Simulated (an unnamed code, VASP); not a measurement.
Two plane-wave programs on Si7Ge

Contents of POSCAR:

```
Si7Ge
1.0
    5.4679684317      0.0000000000      0.0000000000
    0.0000000000      5.4679684317      0.0000000000
    0.0000000000      0.0000000000      5.4679684317
Si Ge
7 1
Direct
    0.2524307582      0.2524307582      0.2867213731
    0.0000000000      0.5000000000      0.5342906149
    0.5000000000      0.5000000000      0.0342906149
    0.5000000000      0.0000000000      0.5342906149
    0.7475692418      0.2524307582      0.7818598567
    0.7475692418      0.7475692418      0.2867213731
    0.2524307582      0.7475692418      0.7818598567
    0.0000000000      0.0000000000      0.0000000000
```

The input INCAR.step1:

```
ALGO     = Normal         # electronic algorithm
EDIFF    = 1E-4           # SCF threshold, eV
ENCUT    = 520            # plane-wave cutoff, eV
GGA      = PE             # functional
ISMEAR   = 0              # smearing method
LASPH    = True           # aspherical terms in the spheres
LCHARG   = False          # write CHGCAR
LREAL    = False          # projectors in reciprocal space
LWAVE    = True           # write WAVECAR
NBANDS   = 31             # bands
NELM     = 100            # most SCF steps
PREC     = Accurate       # precision mode
SIGMA    = 0.05           # smearing width, eV
```

Contents of INCAR.step2:

```
ALGO     = Normal         # electronic algorithm
EDIFF    = 1E-6           # SCF threshold, eV
ENCUT    = 520            # plane-wave cutoff, eV
ISIF     = 2              # what is computed and relaxed
ISMEAR   = 0              # smearing method
ISTART   = 1            
LASPH    = True           # aspherical terms in the spheres
LCHARG   = True           # write CHGCAR
LELF     = True           # ELF
LMIXTAU  = True         
LREAL    = False          # projectors in reciprocal space
LVHAR    = True         
LWAVE    = False          # write WAVECAR
METAGGA  = R2SCAN         # meta-GGA
NBANDS   = 31             # bands
NELM     = 100            # most SCF steps
PREC     = Accurate       # precision mode
SIGMA    = 0.05           # smearing width, eV
```

Contents of KPOINTS:

```
k-points
0
Gamma
  6 6 6
```

Input for the unnamed code:

```yaml
crystal:
  lattice:
    - [5.4679684317, 0.0, 0.0]
    - [0.0, 5.4679684317, 0.0]
    - [0.0, 0.0, 5.4679684317]
  atoms:
    - { symbol: Si, position: [0.2524307582, 0.2524307582, 0.2867213731] }
    - { symbol: Si, position: [0.0, 0.5, 0.5342906149] }
    - { symbol: Si, position: [0.5, 0.5, 0.0342906149] }
    - { symbol: Si, position: [0.5, 0.0, 0.5342906149] }
    - { symbol: Si, position: [0.7475692418, 0.2524307582, 0.7818598567] }
    - { symbol: Si, position: [0.7475692418, 0.7475692418, 0.2867213731] }
    - { symbol: Si, position: [0.2524307582, 0.7475692418, 0.7818598567] }
    - { symbol: Ge, position: [0.0, 0.0, 0.0] }
basis:
  ecutwfc: 500
kpoints:
  mp_grid: { grid: [6, 6, 6] }
hamiltonian:
  xc: r2scan
scf:
  occupations: { method: gaussian, width: 0.05 }
output:
  forces: true
  stress: true
  eigenvalues: true
  write_density: true
  write_potential: true
  elf: true
  volumetric_format: npy
```

Change from the starting cell: all Si atoms moved +0.188 Å, as atom 1 along Cartesian [0 0 1].

Alike in both runs: task single point; functional r2SCAN; k mesh 6 × 6 × 6; occupations gaussian, width 0.05 eV; no spin polarisation.

|  | VASP | unnamed code |
| --- | --- | --- |
| version | VASP 6.6.1 | unnamed code |
| potentials or method | VASP PAW PBE potentials, release 64 (Si, Ge_d) | scalar-relativistic, plane waves, PAW |
| plane-wave cutoff (eV) | 520 | 500 |
| valence electrons in the cell | 42 | 42 |

The unnamed code gave:

| Property | Result |
| --- | --- |
| gap on the k mesh at the Fermi level (eV) | 0.38 |
| least direct gap on the mesh (eV) | 0.38 |
| pressure (GPa) | 0.4 |
| traceless stress, the component that is largest in VASP (GPa) | -1.83 |
| rms of the force components (eV/Å) | 0.617 |

Q: Estimate VASP's values.

A: gap on the k mesh at the Fermi level (eV): 0.39; least direct gap on the mesh (eV): 0.39; pressure (GPa): 0.2; traceless stress, the component that is largest in VASP (GPa): -1.82; rms of the force components (eV/Å): 0.618.

VASP's potentials were made for PBE, not for r2SCAN. Atom by atom the forces differ by 0.006 eV/Å (rms over components).

Run times:

- unnamed code: 22 s of wall time on 2 threads of a virtual AMD Turin (Zen 5), started by `dft run input.yaml --threads 2 --pin off --max-ram 5120MiB --backend cpu --events-out ev --progress --plain --runs-dir out`.

Each time is that of a single run on a shared host, so it is rough. A run may also have computed things that aren't shown. The unnamed code was a development build. These times show the scale of the cost.
